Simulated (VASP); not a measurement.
The system is Ga2S.

```
Ga S
1.0
     1.95671   -2.69706    0.00000
     1.95671    2.69706    0.00000
     0.00000    0.00000    5.41189
Ga S
2 1
Direct
  0.00000 0.50000 0.26457
  0.50000 0.00000 0.73543
  0.00000 0.00000 0.00000
```

The cell was generated, and may not be a known phase.

```yaml
Program: VASP 6.6.1
Task: relaxation of cell and atoms
Functional: PBE
Potentials_or_basis: VASP PAW PBE potentials, release 64 (Ga_d, S)
Cutoff: 600 eV
k_mesh: 4 × 4 × 3
Occupations: gaussian, width 0.15 eV
Spin: no spin polarisation
```

At the start: pressure 20.1 GPa; volume 19.04 Å³/atom.

**Question.** Where does the relaxation end?

**Answer.** Over 19 steps the energy falls by 555.7 meV/atom and the volume is 21.12 Å³/atom (+10.9 %); space group C222 (No. 21, to 0.1 Å) before and after.

The path:
```csv
step,energy change (eV),largest force (eV/Å),pressure (GPa),volume (Å³)
1,0.0000,4.2055,20.12,57.12
2,-1.1466,0.6589,-3.80,79.18
3,-1.3076,0.3028,-0.74,71.75
4,-1.3077,0.3532,-0.59,71.44
5,-1.3413,0.4138,-0.72,70.75
6,-1.4369,0.5409,-0.47,68.59
7,-1.5297,0.8202,1.53,63.85
8,-1.5533,0.7376,1.13,63.82
9,-1.6126,0.4672,0.46,63.69
10,-1.6578,0.1757,-0.39,63.33
11,-1.6592,0.0529,-0.52,63.41
12,-1.6593,0.0752,-0.31,63.39
13,-1.6609,0.0964,-0.20,63.19
14,-1.6614,0.1111,-0.10,63.07
15,-1.6615,0.1411,0.14,62.81
16,-1.6616,0.1254,0.03,62.94
17,-1.6636,0.0757,0.12,62.93
18,-1.6658,0.0491,0.42,62.91
19,-1.6672,0.0608,0.04,63.37
```

Final structure:
```
CELL_PARAMETERS angstrom
2.23347 -3.10794 0.00000
2.23347 3.10794 0.00000
0.00000 0.00000 4.56454
ATOMIC_POSITIONS crystal
Ga 0.00000 0.50000 0.35692
Ga 0.50000 0.00000 0.64308
S 0.00000 0.00000 0.00000
```

Caveat: the k points lie up to 0.46 Å⁻¹ apart in the final cell, too coarse for converged energies and pressures of a metal; a cell axis changed by over 15 % at a fixed basis, so the end point is rough; the relaxation stopped at a loose force limit of 0.08 eV/Å, so its end isn't a converged minimum.

Timing: the PBE cell relaxation behind this (3 atoms in its input) needed 2.7 min of wall time on one MPI rank of AMD EPYC 9R45 (Zen 5). Command: `mpirun -np 1 vasp_std > vasp.out`. The host was shared with other jobs, which can slow a run.
